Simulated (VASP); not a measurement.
Rb:

```
CELL_PARAMETERS angstrom
4.59000 0.00000 0.00000
0.00000 4.59000 0.00000
0.00000 0.00000 4.59000
ATOMIC_POSITIONS crystal
Rb 0.00000 0.00000 0.00000
```

This isn't the form of Rb at room conditions, which is bcc.

| Item | Value |
| --- | --- |
| Program | VASP 6.6.1 |
| Task | relaxation of cell and atoms |
| Functional | LDA |
| Potentials or basis | VASP PAW LDA potentials, release 64 (Rb_sv) |
| Cutoff | 500 eV |
| k mesh | 5 × 5 × 5 |
| Occupations | fermi-dirac, width 0.05 eV |
| Spin | no spin polarisation |

At the start: pressure -0.3 GPa; volume 96.70 Å³/atom.

Task: Where does the relaxation end?

Result: Over 4 steps the energy falls by 11.4 meV/atom and the volume is 84.72 Å³/atom (-12.4 %); space group Pm-3m (No. 221, to 0.1 Å) before and after.

Step by step:
```tsv
step	energy change (eV)	largest force (eV/Å)	pressure (GPa)	volume (Å³)
1	0.0000	0.0000	-0.28	96.70
2	-0.0039	0.0000	-0.24	94.34
3	-0.0109	0.0000	-0.08	87.47
4	-0.0114	0.0000	0.02	84.72
```

Final structure:
```cif
data_structure
_symmetry_space_group_name_H-M 'P 1'
_symmetry_Int_Tables_number 1
_cell_length_a 4.3920
_cell_length_b 4.3920
_cell_length_c 4.3920
_cell_angle_alpha 90.000
_cell_angle_beta 90.000
_cell_angle_gamma 90.000
_cell_volume 84.72
loop_
_atom_site_label
_atom_site_type_symbol
_atom_site_fract_x
_atom_site_fract_y
_atom_site_fract_z
_atom_site_occupancy
Rb1 Rb 0.00000 0.00000 0.00000 1
```

Run time: the LDA cell relaxation behind this took 20 s of wall time on one MPI rank of Intel Xeon (Emerald Rapids). Launch command: `mpirun -np 1 vasp_std > vasp.out`. The host was shared with other jobs, which can slow a run.
